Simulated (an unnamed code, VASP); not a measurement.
Two plane-wave programs on HC20

File INCAR:

```
SYSTEM = HC20
  ALGO = Normal
  DIPOL = 0.5 0.5 0.303
  EDIFF = 1E-6
  ENCUT = 520
  GGA = PE
  IDIPOL = 3
  ISIF = 2
  ISMEAR = 0
  IVDW = 12
  LASPH = .True.
  LCHARG = .False.
  LDIPOL = .True.
  LREAL = Auto
  LWAVE = .False.
  NBANDS = 56
  NELM = 60
  PREC = Accurate
  SIGMA = 0.1
```

Contents of KPOINTS:

```
k-points
0
Gamma
  6 4 1
  0 0 0
```

The input POSCAR:

```
HC20
1.0
    4.9292027291      0.0000000000      0.0000000000
    0.0000000000      6.8054113579      0.0000000000
    0.0000000000      0.0000000000     22.2346643469
C H
20 1
Direct
    0.3122885183      0.2500141188      0.1798992752
    0.8122885183      0.2500141188      0.1798992752
    0.0622635010      0.2500141188      0.2119095571
    0.5622635010      0.2500141188      0.2119095571
    0.1871989222      0.7499858812      0.2279080302
    0.6871989222      0.7499858812      0.2279080302
    0.4371739048      0.7499858812      0.2599183120
    0.9371739048      0.7499858812      0.2599183120
    0.0621093260      0.2500141188      0.2759167852
    0.5621093260      0.2500141188      0.2759167852
    0.3120409925      0.2500133946      0.3071026518
    0.8120409925      0.2500133946      0.3071026518
    0.4371093881      0.7499905632      0.3309339292
    0.9371093881      0.7499905632      0.3309339292
    0.1866551682      0.7499900467      0.3565506911
    0.6866551682      0.7499900467      0.3565506911
    0.3119519864      0.2500147752      0.3740490919
    0.8119519864      0.2500147752      0.3740490919
    0.0621664184      0.2500173699      0.4018349100
    0.5621664184      0.2500173699      0.4018349100
    0.4788330851      0.2500173699      0.5142719570
```

Input for the unnamed code:

```yaml
crystal:
  lattice:
    - [4.9292027291, 0.0, 0.0]
    - [0.0, 6.8054113579, 0.0]
    - [0.0, 0.0, 22.2346643469]
  atoms:
    - { symbol: C, position: [0.3122885183, 0.2500141188, 0.1798992752] }
    - { symbol: C, position: [0.8122885183, 0.2500141188, 0.1798992752] }
    - { symbol: C, position: [0.062263501, 0.2500141188, 0.2119095571] }
    - { symbol: C, position: [0.562263501, 0.2500141188, 0.2119095571] }
    - { symbol: C, position: [0.1871989222, 0.7499858812, 0.2279080302] }
    - { symbol: C, position: [0.6871989222, 0.7499858812, 0.2279080302] }
    - { symbol: C, position: [0.4371739048, 0.7499858812, 0.259918312] }
    - { symbol: C, position: [0.9371739048, 0.7499858812, 0.259918312] }
    - { symbol: C, position: [0.062109326, 0.2500141188, 0.2759167852] }
    - { symbol: C, position: [0.562109326, 0.2500141188, 0.2759167852] }
    - { symbol: C, position: [0.3120409925, 0.2500133946, 0.3071026518] }
    - { symbol: C, position: [0.8120409925, 0.2500133946, 0.3071026518] }
    - { symbol: C, position: [0.4371093881, 0.7499905632, 0.3309339292] }
    - { symbol: C, position: [0.9371093881, 0.7499905632, 0.3309339292] }
    - { symbol: C, position: [0.1866551682, 0.7499900467, 0.3565506911] }
    - { symbol: C, position: [0.6866551682, 0.7499900467, 0.3565506911] }
    - { symbol: C, position: [0.3119519864, 0.2500147752, 0.3740490919] }
    - { symbol: C, position: [0.8119519864, 0.2500147752, 0.3740490919] }
    - { symbol: C, position: [0.0621664184, 0.2500173699, 0.40183491] }
    - { symbol: C, position: [0.5621664184, 0.2500173699, 0.40183491] }
    - { symbol: H, position: [0.4788330851, 0.2500173699, 0.514271957] }
basis:
  ecutwfc: 420
kpoints:
  mp_grid: { grid: [6, 4, 1] }
hamiltonian:
  xc: pbe
  pseudopotentials: { kind: paw, paw: { folder: soft_1 } }
  dispersion: d3bj
scf:
  occupations: { method: gaussian, width: 0.1 }
output:
  forces: true
  eigenvalues: true
efield:
  axis: 3
  dipole_correction: true
  ramp_width: 0.04
```

Alike in both runs: task single point; functional PBE; dispersion D3(BJ); k mesh 6 × 4 × 1; occupations gaussian, width 0.1 eV; no spin polarisation.

```csv
,VASP,unnamed code
version,VASP 6.6.1,unnamed code
potentials or method,"VASP PAW PBE potentials, release 64 (C, H)","scalar-relativistic, plane waves, PAW"
plane-wave cutoff (eV),520,420
valence electrons in the cell,81,81
```

The unnamed code gave:

- gap on the k mesh at the Fermi level (eV): none
- rms of the force components (eV/Å): 1.177

Problem. Which values does VASP return?

Solution. gap on the k mesh at the Fermi level (eV): none; rms of the force components (eV/Å): 1.170.

Atom by atom the forces differ by 0.013 eV/Å (rms over components). A gap of «none» marks a metal or a gap that the smearing closes.

Run times:

|  | unnamed code | VASP |
| --- | --- | --- |
| wall time | 40 s | not given |
| run on | 4 threads | 1 core |
| processor | Arm Neoverse N1 | AMD EPYC 9R45 (Zen 5) |
| launch command | `dft run input.yaml --threads 4 --pin off --max-ram 12288MiB --backend cpu --events-out ev --progress --plain --runs-dir out` | `mpirun -np 1 vasp_std > vasp.out` |

Each time is that of a single run on a host shared with other jobs, which can slow it. A run may also have computed things that aren't shown. The unnamed code was a development build.
